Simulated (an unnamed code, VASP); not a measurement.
## KF in VASP and in the unnamed code

File INCAR:

```
SYSTEM = KF
ALGO = Normal
EDIFF = 1E-7
ENCUT = 520
GGA = PE
ISIF = 2
ISMEAR = 0
LASPH = .True.
LCHARG = .False.
LREAL = .False.
LWAVE = .False.
NBANDS = 15
NELM = 80
PREC = Accurate
SIGMA = 0.05
```

Contents of KPOINTS:

```
k-points
0
Gamma
  8 8 8
  0 0 0
```

The input POSCAR:

```
KF
1.0
   -0.0287308582      2.6817274598      2.6817274598
    2.6817274598     -0.0287308582      2.6817274598
    2.6817274598      2.6817274598     -0.0287308582
K F
1 1
Direct
    0.0000000000      0.0000000000      0.0000000000
    0.5000000000      0.5000000000      0.5000000000
```

Input for the unnamed code:

```yaml
crystal:
  lattice:
    - [-0.0287308582, 2.6817274598, 2.6817274598]
    - [2.6817274598, -0.0287308582, 2.6817274598]
    - [2.6817274598, 2.6817274598, -0.0287308582]
  atoms:
    - { symbol: K, position: [0.0, 0.0, 0.0] }
    - { symbol: F, position: [0.5, 0.5, 0.5] }
basis:
  ecutwfc: 520.0
kpoints:
  mp_grid: { grid: [8, 8, 8] }
hamiltonian:
  xc: pbe
scf:
  occupations: { method: gaussian, width: 0.05 }
output:
  forces: true
  stress: true
  eigenvalues: true
```

Alike in both runs: task single point; functional PBE; k mesh 8 × 8 × 8; occupations gaussian, width 0.05 eV; no spin polarisation.

```csv
,VASP,unnamed code
version,VASP 6.6.1,unnamed code
potentials or method,"VASP PAW PBE potentials, release 64 (K_sv, F)","scalar-relativistic, plane waves, PAW"
plane-wave cutoff (eV),520,520
valence electrons in the cell,16,16
```

```tsv
	VASP	unnamed code	unnamed code less VASP
gap on the k mesh at the Fermi level (eV)	6.01	6.03	+0.015
least direct gap on the mesh (eV)	6.01	6.03	+0.015
pressure (GPa)	0.5	0.5	-0.02
traceless stress, the component that is largest in VASP (GPa)	0.14	0.14	+0.002
```

With one functional, cell and mesh, what is left measures potentials, basis and numerics.

How long it took:

- unnamed code: 1.2 s of wall time on 1 thread of an Intel Xeon 6975P-C (Granite Rapids), started by `dft run input.yaml --threads 1 --pin off --max-ram 2048MiB --backend cpu --events-out ev --progress --plain --runs-dir out`.

Each time is that of a single run on a shared host, so it is rough. A time includes anything else that the run computed. The unnamed code was a development build. These times show the scale of the cost.
